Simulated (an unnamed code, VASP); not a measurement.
Two plane-wave programs on Ti

```
Ti
1.0
     2.93826    0.00000    0.00000
    -1.46913    2.54461    0.00000
     0.00000    0.00000    4.65056
Ti
2
Direct
  0.25676 0.66667 0.23860
  0.74324 0.33333 0.76140
```

Change from the starting cell: mode 4 frozen in at -0.225 Å and mode 6 at -0.053 Å (largest displacements).

Alike in both runs: task single point; functional PBE; k mesh 18 × 18 × 10; occupations gaussian, width 0.15 eV; no spin polarisation.

|  | VASP | unnamed code |
| --- | --- | --- |
| version | VASP 6.6.1 | unnamed code |
| potentials or method | VASP PAW PBE potentials, release 64 (Ti_sv) | scalar-relativistic, plane waves, PAW |
| plane-wave cutoff (eV) | 520 | 520 |
| valence electrons in the cell | 24 | 24 |

The unnamed code gave:

```
gap on the k mesh at the Fermi level (eV)                     : none
pressure (GPa)                                                : -0.3
traceless stress, the component that is largest in VASP (GPa) : 4.12
rms of the force components (eV/Å)                            : 0.330
```

Q: What did VASP give for the same quantities?

A: gap on the k mesh at the Fermi level (eV): none; pressure (GPa): -0.8; traceless stress, the component that is largest in VASP (GPa): 4.05; rms of the force components (eV/Å): 0.333.

Atom by atom the forces differ by 0.004 eV/Å (rms over components). A gap of «none» marks a metal or a gap that the smearing closes. With one functional, cell and mesh, what is left measures potentials, basis and numerics.

Cost of the runs:

- unnamed code: 108 s of wall time on 1 thread of an Arm Neoverse N1, started by `dft run input.yaml --threads 1 --pin off --max-ram 2048MiB --backend cpu --events-out ev --progress --plain --runs-dir out`.

Each run was timed once on a shared host, so it is rough. A time includes anything else that the run computed. The unnamed code was a development build.
